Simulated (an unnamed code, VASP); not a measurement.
ZnS: VASP beside the unnamed code

```
Zn S
1.0
     3.85501    0.00000    0.00000
    -1.92750    3.33854    0.00000
     0.00000    0.00000   17.90845
Zn S
6 6
Direct
  0.00000 0.00000 0.00003
  0.00000 0.00000 0.50003
  0.33333 0.66667 0.17680
  0.66667 0.33333 0.67680
  0.66667 0.33333 0.33328
  0.33333 0.66667 0.83328
  0.00000 0.00000 0.12511
  0.00000 0.00000 0.62511
  0.33333 0.66667 0.29164
  0.66667 0.33333 0.79164
  0.66667 0.33333 0.45813
  0.33333 0.66667 0.95813
```

Alike in both runs: task single point; functional PBEsol; k mesh 9 × 9 × 2; occupations gaussian, width 0.05 eV; no spin polarisation.

|  | VASP | unnamed code |
| --- | --- | --- |
| version | VASP 6.6.1 | unnamed code |
| potentials or method | VASP PAW PBE potentials, release 64 (Zn, S) | scalar-relativistic, plane waves, PAW |
| plane-wave cutoff (eV) | 520 | 520 |
| valence electrons in the cell | 108 | 108 |

|  | VASP | unnamed code | unnamed code less VASP |
| --- | --- | --- | --- |
| gap on the k mesh at the Fermi level (eV) | 1.99 | 1.99 | -0.003 |
| least direct gap on the mesh (eV) | 1.99 | 1.99 | -0.003 |
| pressure (GPa) | 1.8 | 1.7 | -0.13 |
| traceless stress, the component that is largest in VASP (GPa) | 9.53 | 9.49 | -0.043 |
| rms of the force components (eV/Å) | 1.001 | 0.995 | -0.0062 |

VASP's potentials were made for PBE, not for PBEsol. Atom by atom the forces differ by 0.006 eV/Å (rms over components).

How long it took:

- unnamed code: 15 s of wall time on 4 threads of an Arm Neoverse V1, started by `dft run input.yaml --threads 4 --pin off --max-ram 8192MiB --backend cpu --events-out ev --progress --plain --runs-dir out`.

Each time is that of a single run on a host shared with other jobs, which can slow it. A run may also have computed things that aren't shown. The unnamed code was a development build. These times show the scale of the cost.
